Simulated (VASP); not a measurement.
Here is a VASP 6.6.1 calculation.

INCAR

```
SYSTEM = CdSe
PREC     = Accurate       ! precision mode
ENCUT    = 400            ! plane-wave cutoff, eV
EDIFF    = 1E-6           ! SCF threshold, eV
ISMEAR   = -1             ! smearing method
SIGMA    = 0.05           ! smearing width, eV
LREAL    = .False.        ! projectors in reciprocal space
LASPH    = .True.         ! aspherical terms in the spheres
NELM     = 120            ! most SCF steps
ALGO     = Normal         ! electronic algorithm
ISIF     = 2              ! what is computed and relaxed
LWAVE    = .False.        ! write WAVECAR
LCHARG   = .False.        ! write CHGCAR
GGA      = PS             ! functional
NBANDS   = 26             ! bands
GGA_COMPAT= .False.
```

The input KPOINTS:

```
Automatic mesh
0
Gamma
  6 6 4
  0 0 0
```

The input POSCAR:

```
CdSe
1.0
    3.0329650000      3.0329650000      0.0000000000
   -3.0329650000      3.0329650000      0.0000000000
    0.0000000000      0.0000000000      6.0905530000
Cd Se
2 2
Direct
    0.0000000000      0.0000000000      0.0000000000
    0.5000000000      0.5000000000      0.5000000000
    0.5000000000      0.0000000000      0.2500000000
    0.0000000000      0.5000000000      0.7500000000
```

Potentials or basis: VASP PAW PBE potentials, release 64 (Cd, Se).

Command:

```sh
$ cat potpaw_PBE.64/Cd/POTCAR potpaw_PBE.64/Se/POTCAR > POTCAR
$ mpirun -np 1 vasp_std > vasp.out
```

(1) What does it give for the band gap on the k mesh?

(2) Estimate the pressure.

Results:

(1) 0.48 eV.

(2) 0.2 GPa.

Caveat: semilocal functionals underestimate gaps, and a narrow one can read as zero; the PAW data sets were made with another functional, which shifts forces and pressure a little.

Time and hardware: the PBEsol single point behind this (4 atoms in its input) took 83 s on one MPI rank of Intel Xeon (Emerald Rapids). The host was shared with other jobs.
